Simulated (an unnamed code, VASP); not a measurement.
**Two plane-wave programs on In2TeO2**

```
In Te O
1.0
     3.25738    0.00000    0.00000
     0.00000    3.25738    0.00000
     0.00000    0.00000    9.75987
In Te O
2 1 2
Direct
  0.00000 0.00000 0.84693
  0.00000 0.00000 0.15307
  0.50000 0.50000 0.50000
  0.50000 0.50000 0.00000
  0.00000 0.00000 0.50000
```

Alike in both runs: functional PBE; k mesh 12 × 12 × 4; occupations gaussian, width 0.1 eV; no spin polarisation.

The unnamed code relaxed the structure, and its values are those at the end. VASP's run is a single point on that final structure, the one shown.

|  | VASP | unnamed code |
| --- | --- | --- |
| version | VASP 6.6.1 | unnamed code |
| potentials or method | VASP PAW PBE potentials, release 64 (In_d, Te, O) | scalar-relativistic, plane waves, PAW |
| plane-wave cutoff (eV) | 520 | 420 |
| valence electrons in the cell | 44 | 54 |

```tsv
	VASP	unnamed code	unnamed code less VASP
gap on the k mesh at the Fermi level (eV)	none	none	-
pressure (GPa)	-0.2	0.0	+0.21
rms of the force components (eV/Å)	0.004	0.000	-0.0034
```

A gap of «none» marks a metal or a gap that the smearing closes. VASP's potentials hold 44 valence electrons a cell and the unnamed code's 54, so a difference there can come from the potentials and not from the codes.

Spin-orbit coupling is off throughout.

Run times:

|  | unnamed code | VASP |
| --- | --- | --- |
| wall time | 169 s | not given |
| run on | 1 thread | 1 core |
| processor | Intel Xeon at 2.5 GHz (Skylake/Cascade Lake) | virtual AMD Turin |
| launch command | `dft run input.yaml --threads 1 --pin off --max-ram 2560MiB --backend cpu --events-out ev --progress --plain --runs-dir out` | `mpirun -np 1 vasp_std > vasp.out` |

Each time is that of a single run on a shared host, so it is rough. The unnamed code's time covers its whole relaxation, of 5 steps. The unnamed code was a development build. These times show the scale of the cost.
